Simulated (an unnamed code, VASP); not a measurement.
# One calculation of Mo, two programs

INCAR

```
SYSTEM = Mo
ALGO = Fast ; EDIFF = 1E-6
ENCUT = 520 ; GGA = PE
ISIF = 2 ; ISMEAR = 0
LASPH = .TRUE. ; LCHARG = .TRUE.
LELF = .TRUE. ; LREAL = .FALSE.
LVHAR = .TRUE. ; LWAVE = .FALSE.
NBANDS = 36 ; NELM = 100
PREC = Accurate ; SIGMA = 0.15
```

Contents of KPOINTS:

```
k-points
0
G
  23 23 7
  0 0 0
```

File POSCAR:

```
Mo
1.0
   -1.5802194352      1.5802194352     -1.5802194352
   -1.5802194352     -1.5802194352      1.5802194352
    0.0000000000      7.7350913030      7.7350913030
Mo
4
Direct
    0.0000000000      0.0000000000      0.7150229786
    0.5000000000      0.5000000000      0.1021461398
    0.0000000000      0.0000000000      0.3064384194
    0.5000000000      0.5000000000      0.5107306990
```

Input for the unnamed code:

```yaml
crystal:
  lattice:
    - [-1.5802194352, 1.5802194352, -1.5802194352]
    - [-1.5802194352, -1.5802194352, 1.5802194352]
    - [0.0, 7.735091303, 7.735091303]
  atoms:
    - { symbol: Mo, position: [0.0, 0.0, 0.7150229786] }
    - { symbol: Mo, position: [0.5, 0.5, 0.1021461398] }
    - { symbol: Mo, position: [0.0, 0.0, 0.3064384194] }
    - { symbol: Mo, position: [0.5, 0.5, 0.510730699] }
basis:
  ecutwfc: 420
kpoints:
  mp_grid: { grid: [23, 23, 7] }
hamiltonian:
  xc: pbe
scf:
  occupations: { method: gaussian, width: 0.15 }
output:
  forces: true
  stress: true
  eigenvalues: true
```

Alike in both runs: task single point; functional PBE; k mesh 23 × 23 × 7; occupations gaussian, width 0.15 eV; no spin polarisation.

```csv
,VASP,unnamed code
version,VASP 6.6.1,unnamed code
potentials or method,"VASP PAW PBE potentials, release 64 (Mo_sv)","scalar-relativistic, plane waves, PAW"
plane-wave cutoff (eV),520,420
valence electrons in the cell,56,56
```

The unnamed code gave:

```
gap on the k mesh at the Fermi level (eV)                     : none
pressure (GPa)                                                : -9.0
traceless stress, the component that is largest in VASP (GPa) : -0.52
rms of the force components (eV/Å)                            : 0.215
```

Problem. What did VASP give for the same quantities?

Solution. gap on the k mesh at the Fermi level (eV): none; pressure (GPa): -8.6; traceless stress, the component that is largest in VASP (GPa): -0.56; rms of the force components (eV/Å): 0.216.

Atom by atom the forces differ by 0.008 eV/Å (rms over components). A gap of «none» marks a metal or a gap that the smearing closes.

Time and hardware:

- unnamed code: 47 s of wall time on 2 threads of an Arm Neoverse V1, started by `dft run input.yaml --threads 2 --pin off --max-ram 5120MiB --backend cpu --events-out ev --progress --plain --runs-dir out`.

Each run was timed once on a shared host, so it is rough. A run may also have computed things that aren't shown. The unnamed code was a development build. These times show the scale of the cost.
